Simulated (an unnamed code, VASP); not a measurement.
**Two plane-wave programs on AlB3Sb4**

The input INCAR:

```
SYSTEM = AlB3Sb4
PREC = Accurate
ENCUT = 500
EDIFF = 1E-6
ISMEAR = -1
SIGMA = 0.02
LREAL = .FALSE.
LASPH = .TRUE.
NELM = 120
ALGO = Normal
ISIF = 2
LWAVE = .FALSE.
LCHARG = .FALSE.
GGA = PE
NBANDS = 26
GGA_COMPAT = .FALSE.
```

Contents of KPOINTS:

```
regular mesh
0
G
  8 8 4
  0 0 0
```

Contents of POSCAR:

```
AlB3Sb4
1.0
    6.4494639938     -1.9289419338      0.0159937298
    6.4494639938      1.9289419338      0.0159937298
   -1.1561823902      0.0000000000      6.6780198826
B Al Sb
3 1 4
Direct
   -0.0055049215     -0.0055049215     -0.0133885594
    0.5045822244      0.5045822244      0.5101470104
    0.2515316747      0.2515316747      0.7502901565
    0.7478477005      0.7478477005      0.2500348455
    0.5429602159      0.5429602159      0.1797693012
    0.0690018553      0.0690018553      0.6880931795
    0.8145904386      0.8145904386      0.9135060134
    0.3249908121      0.3249908121      0.4715480532
```

Input for the unnamed code:

```yaml
crystal:
  lattice:
    - [6.4494639938, -1.9289419338, 0.0159937298]
    - [6.4494639938, 1.9289419338, 0.0159937298]
    - [-1.1561823902, 0.0, 6.6780198826]
  atoms:
    - { symbol: B, position: [-0.0055049215, -0.0055049215, -0.0133885594] }
    - { symbol: B, position: [0.5045822244, 0.5045822244, 0.5101470104] }
    - { symbol: B, position: [0.2515316747, 0.2515316747, 0.7502901565] }
    - { symbol: Al, position: [0.7478477005, 0.7478477005, 0.2500348455] }
    - { symbol: Sb, position: [0.5429602159, 0.5429602159, 0.1797693012] }
    - { symbol: Sb, position: [0.0690018553, 0.0690018553, 0.6880931795] }
    - { symbol: Sb, position: [0.8145904386, 0.8145904386, 0.9135060134] }
    - { symbol: Sb, position: [0.3249908121, 0.3249908121, 0.4715480532] }
kpoints:
  mp_grid: { grid: [8, 8, 4] }
  band_path:
    path:
      - [[0.0, 0.0, 0.0], [-0.2730136157515, 0.2730136157515, -1.821349923094e-18]]
      - [[0.2730136157515, 0.7269863842485, 1.336225483848e-16], [0.5, 0.5, 1.336225483848e-16], [0.0, 0.0, 0.0], [0.5, 0.5, -0.5], [0.2656485401486, 0.7343514598514, -0.5]]
      - [[-0.2656485401486, 0.2656485401486, -0.5], [4.140002051419e-21, -1.229515083253e-20, -0.5], [0.0, 0.0, 0.0]]
      - [[4.941674450221e-17, 0.5, -0.5], [0.0, 0.0, 0.0], [6.461805768077e-17, 0.5, 6.68112741924e-17]]
    npoints: 10
hamiltonian:
  xc: pbe
scf:
  occupations: { method: fermi_dirac, width: 0.02 }
  n_extra_bands: 6
output:
  forces: true
  stress: true
  eigenvalues: true
  write_density: true
  write_potential: true
  elf: true
  volumetric_format: npy
```

Alike in both runs: task single point; functional PBE; k mesh 8 × 8 × 4; occupations fermi-dirac, width 0.02 eV; no spin polarisation.

```csv
,VASP,unnamed code
version,VASP 6.6.1,unnamed code
potentials or method,"VASP PAW PBE potentials, release 64 (B, Al, Sb)","plane waves, PAW"
plane-wave cutoff (eV),500,420
valence electrons in the cell,32,72
```

VASP gave:

- pressure (GPa): 1.5
- traceless stress, the component that is largest in VASP (GPa): -0.12
- rms of the force components (eV/Å): 0.041

Q: Which values does the unnamed code return?

A: Pressure (GPa): 1.2; traceless stress, the component that is largest in VASP (GPa): -0.10; rms of the force components (eV/Å): 0.037.

Atom by atom the forces differ by 0.010 eV/Å (rms over components). VASP's potentials hold 32 valence electrons a cell and the unnamed code's 72, so a difference there can come from the potentials and not from the codes.

Spin-orbit coupling is off throughout.

Cost of the runs:

- unnamed code: 50 s of wall time on 4 threads of an Intel Xeon at 2.5 GHz (Skylake/Cascade Lake), started by `dft run input.yaml --threads 4 --pin off --max-ram 6451MiB --backend cpu --events-out ev --progress --plain --runs-dir out`.

Each time is that of a single run on a shared host, so it is rough. A time includes anything else that the run computed. The unnamed code was a development build.
